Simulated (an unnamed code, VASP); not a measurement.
**LiCl2 in VASP and in the unnamed code**

```
Li Cl
1.0
     5.01747    0.00000    0.00000
     0.00000    5.01747    0.00000
     0.00000    0.00000    9.26532
Li Cl
2 4
Cartesian
  2.5087 2.5087 0.0000
  2.5087 2.5087 4.6327
  1.2523 0.0000 0.0000
  3.7652 0.0000 0.0000
  0.0000 1.2523 4.6327
  0.0000 3.7652 4.6327
```

Alike in both runs: task relaxation of cell and atoms; functional PBE; k mesh 8 × 8 × 4; occupations gaussian, width 0.1 eV; no spin polarisation.

|  | VASP | unnamed code |
| --- | --- | --- |
| version | VASP 6.6.1 | unnamed code |
| potentials or method | VASP PAW PBE potentials, release 64 (Li_sv, Cl) | scalar-relativistic, plane waves, PAW |
| plane-wave cutoff (eV) | 750 | 420 |
| valence electrons in the cell | 34 | 34 |

```csv
,VASP,unnamed code,unnamed code less VASP
"gap on the k mesh at the Fermi level, each at its own relaxed structure (eV)",none,none,-
relaxed volume (Å³/atom),49.18,51.12,+1.944
relaxed length of the cell vector where the two differ most in proportion (Å),11.860,12.309,+0.4495
```

A gap of «none» marks a metal or a gap that the smearing closes.

Noted on VASP's run: the volume moved by over 15 %.

How long it took:

|  | VASP | unnamed code |
| --- | --- | --- |
| wall time | not given | 257 s |
| run on | 1 core | 1 thread |
| processor | AMD EPYC 9R45 (Zen 5) | AMD EPYC 7R43 (Zen 3) |
| launch command | `mpirun -np 1 vasp_std > vasp.out` | `dft run input.yaml --threads 1 --pin off --max-ram 2560MiB --backend cpu --events-out ev --progress --plain --runs-dir out` |

Each time is that of a single run on a shared host, so it is rough. The unnamed code's time covers its whole relaxation, of 14 steps. The unnamed code was a development build. These times show the scale of the cost.
